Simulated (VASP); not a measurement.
Input of a VASP 6.6.1 run:

File POSCAR:

```
CdS
1.0
    0.0000000000      2.9392148430      2.9392148430
    2.9392148430      0.0000000000      2.9392148430
    2.9392148430      2.9392148430      0.0000000000
Cd S
1 1
Direct
    0.0000000000      0.0000000000      0.0000000000
    0.2500000000      0.2500000000      0.2500000000
```

INCAR.step1

```
PREC     = Accurate       # precision mode
ENCUT    = 550            # plane-wave cutoff, eV
ISMEAR   = 0              # smearing method
SIGMA    = 0.01           # smearing width, eV
LREAL    = False          # projectors in reciprocal space
LASPH    = True           # aspherical terms in the spheres
NELM     = 120            # most SCF steps
NBANDS   = 16             # bands
GGA      = PE             # functional
ALGO     = Normal         # electronic algorithm
EDIFF    = 1E-5           # SCF threshold, eV
LWAVE    = True           # write WAVECAR
LCHARG   = False          # write CHGCAR
GGA_COMPAT= False
```

Contents of INCAR.step2:

```
PREC     = Accurate       # precision mode
ENCUT    = 550            # plane-wave cutoff, eV
EDIFF    = 1E-6           # SCF threshold, eV
ISMEAR   = 0              # smearing method
SIGMA    = 0.01           # smearing width, eV
LREAL    = False          # projectors in reciprocal space
LASPH    = True           # aspherical terms in the spheres
NELM     = 120            # most SCF steps
ALGO     = Normal         # electronic algorithm
ISIF     = 2              # what is computed and relaxed
LWAVE    = False          # write WAVECAR
LCHARG   = False          # write CHGCAR
METAGGA  = R2SCAN         # meta-GGA
LMIXTAU  = True         
NBANDS   = 16             # bands
ISTART   = 1            
GGA_COMPAT= False
```

KPOINTS

```
Automatic mesh
0
Gamma
  4 4 4
```

Potentials or basis: VASP PAW PBE potentials, release 64 (Cd, S).

Launch:

```console
$ cat potpaw_PBE.64/Cd/POTCAR potpaw_PBE.64/S/POTCAR > POTCAR
$ cp INCAR.step1 INCAR
$ mpirun -np 1 vasp_std > vasp.out
$ cp INCAR.step2 INCAR
$ mpirun -np 1 vasp_std > vasp.out
```

(1) Estimate the band gap on the k mesh.

(2) Estimate the pressure.

Results:

(1) 1.53 eV.

(2) 0.4 GPa.

Caveat: the k points lie up to 0.46 Å⁻¹ apart; the structure was generated, so it needn't be the stable form of CdS; the PAW data sets were made with another functional, which shifts forces and pressure a little.

The r2SCAN single point behind this (2 atoms in its input) took 38 s of wall time on one MPI rank of Intel Xeon 8481C. The host was shared with other jobs.
